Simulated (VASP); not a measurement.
Wanted: the native input for a VASP 6.6.1 run.

| Property | Result |
| --- | --- |
| Task | single point |
| Functional | PBE |
| Potentials or basis | VASP PAW PBE potentials, release 64 (Hf_pv, Al, B) |
| Cutoff | 500 eV |
| k mesh | 15 × 15 × 6 |
| Occupations | gaussian, width 0.1 eV |
| Spin | no spin polarisation |
| Dipole correction | no |
| Further INCAR settings | ALGO = Normal; EDIFF = 1e-06; NBANDS = 22 |

The structure of HfAlB4 lies in POSCAR:

```
HfAlB4
1.0
    3.0525139577      0.0000000000      0.0000000000
   -1.5262569788      2.6435546328      0.0000000000
    0.0000000000      0.0000000000      6.9179602579
Hf Al B
1 1 4
Direct
    0.0000000000      0.0000000000      0.0000000000
    0.0000000000      0.0000000000      0.5000000000
    0.3333333333      0.6666666667      0.2645464359
    0.3333333333      0.6666666667      0.7354535641
    0.6666666667      0.3333333333      0.2645464359
    0.6666666667      0.3333333333      0.7354535641
```

The input as run:

INCAR

```
ALGO     = Normal         # electronic algorithm
EDIFF    = 1E-6           # SCF threshold, eV
ENCUT    = 500            # plane-wave cutoff, eV
GGA      = PE             # functional
GGA_COMPAT= F            
ISIF     = 2              # what is computed and relaxed
ISMEAR   = 0              # smearing method
LASPH    = T              # aspherical terms in the spheres
LCHARG   = T              # write CHGCAR
LELF     = T              # ELF
LREAL    = F              # projectors in reciprocal space
LVHAR    = T            
LWAVE    = F              # write WAVECAR
NBANDS   = 22             # bands
NELM     = 120            # most SCF steps
PREC     = Accurate       # precision mode
SIGMA    = 0.1            # smearing width, eV
```

KPOINTS

```
k-points
0
Gamma
  15 15 6
```

Potentials or basis: VASP PAW PBE potentials, release 64 (Hf_pv, Al, B).

Run with:

```bash
$ cat potpaw_PBE.64/Hf_pv/POTCAR potpaw_PBE.64/Al/POTCAR potpaw_PBE.64/B/POTCAR > POTCAR
$ mpirun -np 1 vasp_std > vasp.out
```

It gave:

The pressure is -0.3 GPa, the largest force is 0.014 eV/Å and the band gap on the k mesh is zero (an odd number of electrons rules out a gap without spin polarisation).

Caveat: spin-orbit coupling is left out, which moves the levels of the heavy elements; an odd number of electrons without spin polarisation forces a metal; a magnetic or distorted state may lie lower.

Wall time 2.3 min on 1 thread of Intel(R) Xeon(R) Processor (Emerald Rapids), on a shared host, peak memory 0.26 GiB.
